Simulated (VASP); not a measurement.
Here is a VASP 6.6.1 calculation.

The input INCAR:

```
ALGO = Normal ; EDIFF = 1E-6
EDIFFG = -0.025 ; ENCUT = 600
GGA = PE ; IBRION = 2
ISIF = 3 ; ISMEAR = 0
LASPH = True ; LCHARG = False
LREAL = False ; LWAVE = False
NELM = 60 ; NSW = 80
PREC = Accurate ; SIGMA = 0.1
```

The input KPOINTS:

```
k-points
0
Gamma
  4 2 2
```

File POSCAR:

```
ZnSe
1.0
    0.0088689524      2.8359681184      2.8658257142
    5.6225389828      2.9581073969     -2.9702270878
   -5.5774425115      2.8952730207     -2.9428685214
Zn Se
4 4
Direct
   -0.0005302052     -0.0098769888      0.9840942129
    0.4836596086      0.4896360515     -0.0139754193
    0.5088260826      1.0034524189      0.4863467034
   -0.0169624618      0.4713671593      0.4969269320
    0.4662958448      0.1242585619      0.8896244231
    0.0136703101      0.6577399247      0.8726251133
    0.0250650503      0.1436071479      0.3900523821
    0.5199757706      0.6198157246      0.3943056526
```

Potentials or basis: VASP PAW PBE potentials, release 64 (Zn, Se).

Run with:

```console
$ cat potpaw_PBE.64/Zn/POTCAR potpaw_PBE.64/Se/POTCAR > POTCAR
$ mpirun -np 1 vasp_std > vasp.out
```

Task: Predict the band gap on the k mesh.

Result: 1.11 eV.

Task: Estimate the relaxed cell.

Result: a = 4.070 Å, b = 7.014 Å, c = 7.015 Å, α = 109.09°, β = 90.00°, γ = 89.96°.

Task: Estimate the space group after relaxing (to 0.1 Å).

Result: F-43m (No. 216).

Step by step:
| step | energy change (eV) | largest force (eV/Å) | pressure (GPa) | volume (Å³) |
| --- | --- | --- | --- | --- |
| 1 | 0.0000 | 2.6638 | 2.66 | 187.84 |
| 2 | -0.7838 | 0.7311 | -2.27 | 198.54 |
| 3 | -0.7862 | 0.6964 | -2.44 | 199.24 |
| 4 | -1.0285 | 0.4291 | -0.37 | 190.56 |
| 5 | -1.0539 | 0.3252 | 0.63 | 187.18 |
| 6 | -1.0937 | 0.1838 | 0.09 | 188.84 |
| 7 | -1.0971 | 0.1739 | -0.09 | 189.51 |
| 8 | -1.1050 | 0.1127 | -0.05 | 189.43 |
| 9 | -1.1066 | 0.0973 | -0.07 | 189.37 |
| 10 | -1.1086 | 0.0488 | 0.05 | 189.00 |
| 11 | -1.1089 | 0.0555 | 0.13 | 188.77 |
| 12 | -1.1100 | 0.0508 | -0.02 | 189.30 |
| 13 | -1.1101 | 0.0539 | -0.12 | 189.63 |
| 14 | -1.1110 | 0.0482 | -0.04 | 189.50 |
| 15 | -1.1117 | 0.0444 | 0.01 | 189.35 |
| 16 | -1.1121 | 0.0592 | 0.05 | 189.06 |
| 17 | -1.1129 | 0.0442 | 0.04 | 189.09 |
| 18 | -1.1133 | 0.0311 | 0.03 | 189.13 |
| 19 | -1.1133 | 0.0291 | 0.03 | 189.14 |
| 20 | -1.1135 | 0.0196 | -0.02 | 189.26 |

Caveat: the k points lie up to 0.47 Å⁻¹ apart in the final cell. PBE usually gives volumes a little too large and moduli too small.

The PBE cell relaxation behind this (8 atoms in its input) took 25 min of wall time on one MPI rank of Intel Xeon Platinum 8259CL (Skylake/Cascade Lake). The host was shared, so the time is rough.
